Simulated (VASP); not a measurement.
A run of VASP 6.6.1 is set up as follows.

File POSCAR:

```
TePdSe
1.0
    3.8429870196      0.0000000000      0.0000000000
   -1.9214935098      3.3281243854      0.0000000000
    0.0000000000      0.0000000000     30.3684122128
Pd Se Te
1 1 1
Direct
    0.0000000000      0.0000000000      0.2978295464
    0.3333333333      0.6666666667      0.3402734781
    0.6666666667      0.3333333333      0.2509786902
```

The input INCAR.step1:

```
ALGO     = Normal         # electronic algorithm
DIPOL    = 0.5 0.5 0.296
EDIFF    = 1E-5           # SCF threshold, eV
ENCUT    = 440            # plane-wave cutoff, eV
GGA      = PE             # functional
GGA_COMPAT= F            
IDIPOL   = 3            
ISMEAR   = 0              # smearing method
LASPH    = T              # aspherical terms in the spheres
LCHARG   = F              # write CHGCAR
LDIPOL   = T            
LREAL    = F              # projectors in reciprocal space
LWAVE    = T              # write WAVECAR
NBANDS   = 18             # bands
NELM     = 120            # most SCF steps
NELMDL   = -8           
PREC     = Accurate       # precision mode
SIGMA    = 0.01           # smearing width, eV
```

The input INCAR.step2:

```
ALGO     = Normal         # electronic algorithm
DIPOL    = 0.5 0.5 0.296
EDIFF    = 1E-6           # SCF threshold, eV
ENCUT    = 440            # plane-wave cutoff, eV
GGA_COMPAT= F            
IDIPOL   = 3            
ISIF     = 2              # what is computed and relaxed
ISMEAR   = 0              # smearing method
ISTART   = 1            
LASPH    = T              # aspherical terms in the spheres
LCHARG   = F              # write CHGCAR
LDIPOL   = T            
LMIXTAU  = T            
LREAL    = F              # projectors in reciprocal space
LWAVE    = F              # write WAVECAR
METAGGA  = R2SCAN         # meta-GGA
NBANDS   = 18             # bands
NELM     = 120            # most SCF steps
PREC     = Accurate       # precision mode
SIGMA    = 0.01           # smearing width, eV
```

KPOINTS

```
k-points
0
Gamma
  6 6 1
```

Potentials or basis: VASP PAW PBE potentials, release 64 (Pd, Se, Te).

Run with:

```sh
$ cat potpaw_PBE.64/Pd/POTCAR potpaw_PBE.64/Se/POTCAR potpaw_PBE.64/Te/POTCAR > POTCAR
$ cp INCAR.step1 INCAR
$ mpirun -np 1 vasp_std > vasp.out
$ cp INCAR.step2 INCAR
$ mpirun -np 1 vasp_std > vasp.out
```

Problem. What does it give for the band gap on the k mesh?

Solution. 0.56 eV (least direct gap 1.19 eV).

Problem. What does it give for the largest force?

Solution. 0.018 eV/Å.

Forces in eV/Å, atoms in the order of the input:
```
Pd   0.000  0.000 -0.015
Se   0.000  0.000 -0.003
Te   0.000  0.000  0.018
```

Caveat: semilocal functionals underestimate gaps, and a narrow one can read as zero; the PAW data sets were made with another functional, which shifts forces and pressure a little; spin-orbit coupling is left out, which moves the levels of the heavy elements.

Time and hardware: the r2SCAN single point behind this (3 atoms in its input) needed 8.5 min of wall time on one MPI rank of AMD EPYC 7R43 (Zen 3). The host was shared with other jobs.
